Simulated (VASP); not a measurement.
# Co: single point with r2SCAN

The system is Co.

```
CELL_PARAMETERS angstrom
2.48027 0.00000 0.00000
-1.24013 2.14798 0.00000
0.00000 0.00000 8.08230
ATOMIC_POSITIONS crystal
Co 0.00000 0.00000 0.00000
Co 0.00000 0.00000 0.50000
Co 0.33333 0.66667 0.25000
Co 0.66667 0.33333 0.75000
```

- Program: VASP 6.6.1
- Task: single point
- Functional: r2SCAN
- Potentials or basis: VASP PAW PBE potentials, release 64 (Co)
- Cutoff: 520 eV
- k mesh: 17 × 17 × 5
- Occupations: fermi-dirac, width 0.1 eV
- Spin: no spin polarisation
- Dipole correction: no
- Further INCAR settings: ALGO = Normal; EDIFF = 1e-06; NBANDS = 26

```yaml
Pressure: -17.7 GPa
Band_gap_on_the_k_mesh: zero (bands 18 and 19 overlap by 1.01 eV)
```

Stress tensor (GPa, compression positive):
```
-17.64   0.00   0.00
  0.00 -17.64   0.00
  0.00   0.00 -17.75
```

Levels at points of the mesh, in eV from the Fermi level:
| k point | band 15 | band 16 | band 17 | band 18 | band 19 | band 20 | band 21 | band 22 |
| --- | --- | --- | --- | --- | --- | --- | --- | --- |
| (0.00, 0.00, 0.00) | -1.52 | -0.86 | -0.86 | -0.48 | -0.48 | -0.20 | -0.20 | -0.13 |

Wall time 6.5 min on 1 thread of Intel Xeon 8259CL (shared host), peak memory 0.22 GiB.

Caveat: the cell stands under tension; the PAW data sets were made with another functional, which shifts forces and pressure a little; the run has no spin polarisation. Spin polarisation is off, so any magnetic state and its effect on volume and gap are missing.
